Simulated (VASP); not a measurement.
A run of VASP 6.6.1 is set up as follows.

File INCAR:

```
SYSTEM = RuAuC4N4
PREC = Accurate
ENCUT = 520
EDIFF = 1E-7
ISMEAR = 0
SIGMA = 0.1
LREAL = .FALSE.
LASPH = .TRUE.
NELM = 150
ALGO = Normal
ISIF = 2
LWAVE = .FALSE.
LCHARG = .FALSE.
ISPIN = 2
MAGMOM = 1 0 0 0 0 0 0 0 0 0
LORBIT = 11
LMAXMIX = 4
GGA = PE
NBANDS = 46
```

KPOINTS

```
regular mesh
0
G
  4 4 4
  0 0 0
```

POSCAR

```
RuAuC4N4
1.0
    5.8583731800      0.0000000000      0.0000000000
    0.0000000000      5.8583731800      0.0000000000
    0.0000000000      0.0000000000      5.8583731800
Ru C Au N
1 4 1 4
Direct
    0.0000000000      0.0000000000      0.0000000000
    0.1868532600      0.1868532600      0.1868532600
    0.1868532600      0.8131467400      0.8131467400
    0.8131467400      0.1868532600      0.8131467400
    0.8131467400      0.8131467400      0.1868532600
    0.5000000000      0.5000000000      0.5000000000
    0.3021582700      0.3021582700      0.3021582700
    0.3021582700      0.6978417300      0.6978417300
    0.6978417300      0.3021582700      0.6978417300
    0.6978417300      0.6978417300      0.3021582700
```

Potentials or basis: VASP PAW PBE potentials, release 64 (Ru_pv, C, Au, N).

The run is started by

```sh
$ cat potpaw_PBE.64/Ru_pv/POTCAR potpaw_PBE.64/C/POTCAR potpaw_PBE.64/Au/POTCAR potpaw_PBE.64/N/POTCAR > POTCAR
$ mpirun -np 1 vasp_std > vasp.out
```

Question: Predict the pressure.

Answer: 7.3 GPa.

Question: What does it give for the net moment?

Answer: 1.00 μB per cell.

Question: Predict the band gap on the k mesh.

Answer: Zero (filled and empty bands overlap).

Question: Predict the largest force.

Answer: 0.719 eV/Å.

Forces on the atoms (eV/Å):
```
Ru   0.000  0.000  0.000
C   -0.415 -0.415 -0.415
C   -0.415  0.415  0.415
C    0.415 -0.415  0.415
C    0.415  0.415 -0.415
Au   0.000  0.000  0.000
N   -0.035 -0.035 -0.035
N   -0.035  0.035  0.035
N    0.035 -0.035  0.035
N    0.035  0.035 -0.035
```

Caveat: the cell stands under pressure; spin-orbit coupling is left out, which moves the levels of the heavy elements.

Cost: the PBE single point behind this (10 atoms in its input) took 9.7 min of wall time on one MPI rank of Intel Xeon 8481C. The host was shared with other jobs.
